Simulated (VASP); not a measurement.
# Co (P6_3/mmc) in VASP: single point with r2SCAN

Aim: the single point of Co with r2SCAN.

Everything below comes from runs of VASP 6.6.1. Logs are shortened: lines on timing, memory, paths and dates and some standing lists are left out, and cuts for length are marked.

**1. The cell of the first run**

Symmetry: P6_3/mmc, No. 194, hexagonal system. The conventional cell has a = 2.472 Å, b = 2.472 Å, c = 4.016 Å, α = 90.00°, β = 90.00°, γ = 120.00°. Within 3.3 Å of Co (site symmetry -6m2) lie 12 Co at 2.46 to 2.47 Å.

**2. Single point, r2SCAN, collinear spin, antiferromagnetic start**

The input, POSCAR:

```
Co
1.0
   -2.4724010133      0.0000000000      0.0000000000
    0.0000000000      0.0000000000     -4.0163086273
    0.0000000001     -4.2823241717      0.0000000000
Co
4
Direct
    0.0000000000     -0.2500000000     -0.3333333333
   -0.5000000000     -0.7500000000     -0.1666666667
    0.5000000000     -0.2500000000      0.1666666667
    0.0000000000     -0.7500000000      0.3333333333
```

The input, INCAR.step1:

```
SYSTEM = Co
ALGO     = Normal         ! electronic algorithm
EDIFF    = 1E-4           ! SCF threshold, eV
ENCUT    = 520            ! plane-wave cutoff, eV
GGA      = PE             ! functional
ISMEAR   = 0              ! smearing method
ISPIN    = 2              ! spin polarisation
KPAR     = 4            
LASPH    = .TRUE.         ! aspherical terms in the spheres
LCHARG   = .FALSE.        ! write CHGCAR
LMAXMIX  = 4              ! l up to which the mixer works
LREAL    = .FALSE.        ! projectors in reciprocal space
LWAVE    = .TRUE.         ! write WAVECAR
MAGMOM   = 1.5 -1.5 -1.5 1.5 ! initial moments
NBANDS   = 30             ! bands
NELM     = 150            ! most SCF steps
PREC     = Accurate       ! precision mode
SIGMA    = 0.05           ! smearing width, eV
```

The input, INCAR.step2:

```
SYSTEM = Co
ALGO     = Normal         ! electronic algorithm
EDIFF    = 1E-6           ! SCF threshold, eV
ENCUT    = 520            ! plane-wave cutoff, eV
ISIF     = 2              ! what is computed and relaxed
ISMEAR   = 0              ! smearing method
ISPIN    = 2              ! spin polarisation
ISTART   = 1            
KPAR     = 4            
LASPH    = .TRUE.         ! aspherical terms in the spheres
LCHARG   = .FALSE.        ! write CHGCAR
LMAXMIX  = 4              ! l up to which the mixer works
LMIXTAU  = .TRUE.       
LORBIT   = 11             ! projections on sites
LREAL    = .FALSE.        ! projectors in reciprocal space
LWAVE    = .FALSE.        ! write WAVECAR
MAGMOM   = 1.5 -1.5 -1.5 1.5 ! initial moments
METAGGA  = R2SCAN         ! meta-GGA
NBANDS   = 30             ! bands
NELM     = 150            ! most SCF steps
PREC     = Accurate       ! precision mode
SIGMA    = 0.05           ! smearing width, eV
```

The input, KPOINTS:

```
k-points
0
G
  14 10 8
  0 0 0
```

Potentials or basis: VASP PAW PBE potentials, release 64 (Co).

Launch:

```console
$ cat potpaw_PBE.64/Co/POTCAR > POTCAR
$ cp INCAR.step1 INCAR
$ mpirun -np 4 vasp_std > vasp.out
$ cp INCAR.step2 INCAR
$ mpirun -np 4 vasp_std > vasp.out
```

OUTCAR:

```text
SYSTEM = Co
   EDIFF = 1E-6
   ENCUT = 520
   ISIF = 2
   ISMEAR = 0
   ISPIN = 2
   ISTART = 1
   LASPH = .TRUE.
   LORBIT = 11
   LREAL = .FALSE.
   METAGGA = R2SCAN
   NELM = 150
   PREC = Accurate

 ion  position               nearest neighbor table
   1  0.000  0.750  0.667-   2 2.46   2 2.46   2 2.46   2 2.46   4 2.46   4 2.46   3 2.47   3 2.47
                             3 2.47   3 2.47
   2  0.500  0.250  0.833-   1 2.46   1 2.46   1 2.46   1 2.46   3 2.46   3 2.46   4 2.47   4 2.47
                             4 2.47   4 2.47
   3  0.500  0.750  0.167-   4 2.46   4 2.46   4 2.46   4 2.46   2 2.46   2 2.46   1 2.47   1 2.47
                             1 2.47   1 2.47
   4  0.000  0.250  0.333-   3 2.46   3 2.46   3 2.46   3 2.46   1 2.46   1 2.46   2 2.47   2 2.47
                             2 2.47   2 2.47

  LATTYP: Found a simple orthorhombic cell.
 ALAT       =     2.4724010133
 B/A-ratio  =     1.6244567955
 C/A-ratio  =     1.7320508076

  Lattice vectors:

 A1 = (  -2.4724010133,   0.0000000000,   0.0000000000)
 A2 = (   0.0000000000,   0.0000000000,  -4.0163086273)
 A3 = (   0.0000000001,  -4.2823241717,   0.0000000000)

Analysis of symmetry for initial positions (statically):
=====================================================================
 Subroutine PRICEL returns following result:

  LATTYP: Found a hexagonal cell.
 ALAT       =     2.4724010133
 C/A-ratio  =     1.6244567955
[... 12 lines left out ...]
 Subroutine GETGRP returns: Found  8 space group operations
 (whereof  4 operations were pure point group operations)
 out of a pool of  8 trial point group operations.

The static configuration has the point symmetry C_2h.
 The point group associated with its full space group is D_2h.

Analysis of symmetry for dynamics (positions and initial velocities):
=====================================================================
 Subroutine PRICEL returns following result:

  LATTYP: Found a hexagonal cell.
 ALAT       =     2.4724010133
 C/A-ratio  =     1.6244567955
[... 12 lines left out ...]
 Subroutine GETGRP returns: Found  8 space group operations
 (whereof  4 operations were pure point group operations)
 out of a pool of  8 trial point group operations.

The dynamic configuration has the point symmetry C_2h.
 The point group associated with its full space group is D_2h.

Analysis of structural, dynamic, and magnetic symmetry:
=====================================================================
 Subroutine PRICEL returns following result:

  LATTYP: Found a hexagonal cell.
 ALAT       =     2.4724010133
 C/A-ratio  =     1.6244567955
[... 12 lines left out ...]
 Subroutine GETGRP returns: Found  8 space group operations
 (whereof  4 operations were pure point group operations)
 out of a pool of  8 trial point group operations.

The overall configuration has the point symmetry C_2h.
 The point group associated with its full space group is D_2h.

 Subroutine INISYM returns: Found  8 space group operations
 (whereof  4 operations are pure point group operations),
 and found     2 'primitive' translations

----------------------------------------------------------------------------------------

                                     Primitive cell

  volume of cell :      21.2616

  direct lattice vectors                    reciprocal lattice vectors
    -1.236200507 -2.141162086  0.000000000    -0.404465131 -0.233518052  0.000000000
    -1.236200507  2.141162086  0.000000000    -0.404465131  0.233518052  0.000000000
     0.000000000  0.000000000 -4.016308627     0.000000000  0.000000000 -0.248984850

  length of vectors
     2.472401013  2.472401013  4.016308627     0.467036105  0.467036105  0.248984850

  position of ions in fractional coordinates (direct lattice)
     0.666666667  0.333333333  0.750000000
     0.333333333  0.666666667  0.250000000

  ion indices of the primitive-cell ions
   primitive index   ion index
                 1           1
                 2           4

----------------------------------------------------------------------------------------

 KPOINTS: k-points

Automatic generation of k-mesh.
 Grid dimensions read from file:
 generate k-points for:   14   10    8

 Generating k-lattice:

  Cartesian coordinates                     Fractional coordinates (reciprocal lattice)
    -0.028890367 -0.000000000  0.000000000     0.071428571  0.000000000  0.000000000
     0.000000000  0.000000000 -0.024898485     0.000000000  0.100000000  0.000000000
     0.000000000 -0.029189757  0.000000000     0.000000000  0.000000000  0.125000000

  Length of vectors
     0.028890367  0.024898485  0.029189757

  Shift w.r.t. Gamma in fractional coordinates (k-lattice)
     0.000000000  0.000000000  0.000000000

 Subroutine IBZKPT returns following result:
 ===========================================

 Found    240 irreducible k-points:

 Following reciprocal coordinates:
            Coordinates               Weight
  0.000000  0.000000  0.000000      1.000000
  0.071429  0.000000  0.000000      2.000000
  0.142857  0.000000  0.000000      2.000000
  0.214286  0.000000 -0.000000      2.000000
  0.285714  0.000000  0.000000      2.000000
  0.357143  0.000000  0.000000      2.000000
[... 16 lines left out ...]
  0.428571  0.200000 -0.000000      4.000000
  0.500000  0.200000  0.000000      2.000000
 [... further k-points ...]
   k-points           NKPTS =    240   k-points in BZ     NKDIM =    240   number of bands    NBANDS=     30
   number of dos      NEDOS =    301   number of ions     NIONS =      4
   total plane-waves  NPLWV =  17280
   dimension x,y,z NGX =    18 NGY =   30 NGZ =   32
   dimension x,y,z NGXF=    36 NGYF=   60 NGZF=   64
   ions per type =               4
   NGX,Y,Z   is equivalent  to a cutoff of  12.10, 12.42, 12.42 a.u.
   NGXF,Y,Z  is equivalent  to a cutoff of  24.21, 24.84, 24.85 a.u.
 SYSTEM =  Co
   PREC   = accura    normal or accurate (medium, high low for compatibility)
   ISTART =      1    job   : 0-new  1-cont  2-samecut
   ICHARG =      0    charge: 1-file 2-atom 10-const
   ISPIN  =      2    spin polarized calculation?
   LNONCOLLINEAR =      F non collinear calculations
   LSORBIT =      F    spin-orbit coupling
   LASPH  =      T    aspherical Exc in radial PAW
   ENCUT  =  520.0 eV  38.22 Ry    6.18 a.u.   4.60  7.47  7.96*2*pi/ulx,y,z
   NELM   =    150;   NELMIN=  2; NELMDL=  0     # of ELM steps
   EDIFF  = 0.1E-05   stopping-criterion for ELM
   LREAL  =      F    real-space projection
   EDIFFG = 0.1E-04   stopping-criterion for IOM
   NSW    =      0    number of steps for IOM
   IBRION =     -1    ionic relax: 0-MD 1-quasi-New 2-CG
   NFREE  =      0    steps in history (QN), initial steepest desc. (CG)
   ISIF   =      2    stress and relaxation
   ISYM   =      2    0-nonsym 1-usesym 2-fastsym
   POTIM  = 0.5000    time-step for ionic-motion
   TEBEG  =    0.0;   TEEND  =   0.0 temperature during run
   PSTRESS=    0.0 pullay stress
   NELECT =      36.0000    total number of electrons
   NUPDOWN=      -1.0000    fix difference up-down
   EMIN   =  10.00;   EMAX   =-10.00  energy-range for DOS
   EFERMI =   0.00;   METHOD = LEGACY
   ISMEAR =     0;   SIGMA  =   0.05  broadening in eV -4-tet -1-fermi 0-gaus
   EFERMI_NEDOS =   21; number of points for ismear=-14 and -15
   IALGO  =     38    algorithm
   IMIX   =      4    mixing-type and parameters
     AMIX     =   0.40;   BMIX     =  1.00
     AMIX_MAG =   1.60;   BMIX_MAG =  1.00
  volume/ion in A,a.u.               =      10.63        71.74
  Fermi-wavevector in a.u.,A,eV,Ry     =   1.548699  2.926618 32.633167  2.398470
  Thomas-Fermi vector in A             =   2.653612
   LORBIT       =     11    0 simple, 1 ext, 2 COOP (PROOUT), +10 PAW based schemes
   METAGGA = R2SCAN    functional components
   LHFCALC =     F    Hartree Fock is set to
   AEXX    =    0.0000 exact exchange contribution
   IVDW    =     0    specifies the selected vdW correction
   LEPSILON=     F    determine dielectric tensor
   LRPA    =     F    only Hartree local field effects (RPA)
 spin polarized calculation
 Gauss-broadening in eV      SIGMA  =   0.05
  energy-cutoff  :      520.00
  volume of cell :       42.52
 maximum number of plane-waves:      1164
   NGX =  9   NGY = 15   NGZ = 15

 number of electron      36.0000013 magnetization      -0.0000000

 number of electron      36.0000013 magnetization       0.0000000

 Free energy of the ion-electron system (eV)
  ---------------------------------------------------
  ext. energy  EPLUGINS =         0.00000000
  ---------------------------------------------------
  free energy    TOTEN  =       -50.67573444 eV

  energy without entropy =      -50.66159189  energy(sigma->0) =      -50.66866317

 E-fermi :  10.2804     XC(G=0): -14.7470

 val. band max:       10.2791613465   @ k =   0.3571   0.1000   0.1250
 cond. band min:      10.2809061700   @ k =   0.0714   0.0000   0.2500
 fundamental gap:      0.0017448235
 Fermi energy:        10.2804308064

 spin component 1

 k-point     1 :       0.0000    0.0000    0.0000
  band No.  band energies     occupation
      1       0.9061      1.00000
      2       5.3772      1.00000
      3       5.7790      1.00000
      4       5.8978      1.00000
      5       6.1936      1.00000
      6       8.0295      1.00000
[... 781 lines left out ...]
     29      23.5769      0.00000
     30      23.5769      0.00000

 [... further k-points ...]

 spin component 2

 k-point     1 :       0.0000    0.0000    0.0000
  band No.  band energies     occupation
      1       0.9061      1.00000
      2       5.3772      1.00000
      3       5.7790      1.00000
      4       5.8978      1.00000
      5       6.1936      1.00000
      6       8.0295      1.00000
[... 781 lines left out ...]
     29      23.5769      0.00000
     30      23.5769      0.00000

 [... further k-points ...]

------------------------ aborting loop because EDIFF is reached ----------------------------------------

  FORCE on cell =-STRESS in cart. coord.  units (eV):
  Direction    XX          YY          ZZ          XY          YZ          ZX
  --------------------------------------------------------------------------------------
  -------------------------------------------------------------------------------------
  Total       -3.9998195     -4.0646682     -4.6048498      0.0000000     -0.0000000      0.0000000
  in kB     -150.7042326   -153.1475845   -173.5004176      0.0000000     -0.0000000      0.0000000
  external PRESSURE =    -159.1174116 kB  Pullay stress =       0.0000000 kB

 VOLUME and BASIS-vectors are now :
 -----------------------------------------------------------------------------
  energy-cutoff  :      520.00
  volume of cell :       42.52
      direct lattice vectors                 reciprocal lattice vectors
    -2.472401013  0.000000000  0.000000000    -0.404465131 -0.000000000  0.000000000
     0.000000000  0.000000000 -4.016308627     0.000000000  0.000000000 -0.248984850
     0.000000000 -4.282324172  0.000000000     0.000000000 -0.233518052  0.000000000

 POSITION                                       TOTAL-FORCE (eV/Angst)
 -----------------------------------------------------------------------------------
      0.00000     -2.85488     -3.01223        -0.000000      0.003306     -0.000000
     -1.23620     -3.56860     -1.00408         0.000000     -0.003306      0.000000
     -1.23620     -0.71372     -3.01223        -0.000000      0.003306     -0.000000
      0.00000     -1.42744     -1.00408         0.000000     -0.003306      0.000000
 -----------------------------------------------------------------------------------
    total drift:                               -0.000000     -0.000000     -0.000000

  FREE ENERGIE OF THE ION-ELECTRON SYSTEM (eV)
  ---------------------------------------------------
  free  energy   TOTEN  =       -50.6757344448 eV

  energy  without entropy=      -50.6615918884  energy(sigma->0) =      -50.66866317

 total charge

# of ion       s       p       d       tot
------------------------------------------
    1        0.511   0.557   7.290   8.357
    2        0.511   0.557   7.290   8.357
    3        0.511   0.557   7.290   8.357
    4        0.511   0.557   7.290   8.357
--------------------------------------------------
tot          2.043   2.226  29.160  33.429

 magnetization (x)

# of ion       s       p       d       tot
------------------------------------------
    1       -0.000  -0.000  -0.001  -0.001
    2        0.000   0.000   0.001   0.001
    3        0.000   0.000   0.001   0.001
    4       -0.000  -0.000  -0.001  -0.001
--------------------------------------------------
tot          0.000   0.000   0.000   0.000
```

Wall time 20 min (4 MPI ranks of Oxide Virtual Turin-like, shared host); peak memory 0.46 GiB.

Results:

```
Free energy                                           : -50.6757 eV
Pressure                                              : -15.9 GPa
Largest force                                         : 0.003 eV/Å
Band gap on the k mesh                                : zero (filled and empty bands overlap)
Net moment                                            : 0.00 μB per cell
Valence electrons inside the program's atomic spheres : Co 8.36
```

Forces on the atoms (eV/Å):
```
Co   0.000  0.003  0.000
Co   0.000 -0.003  0.000
Co   0.000  0.003  0.000
Co   0.000 -0.003  0.000
```

Caveat: the cell stands under tension; the moments typed at the start vanished in this run; the PAW data sets were made with another functional, which shifts forces and pressure a little.
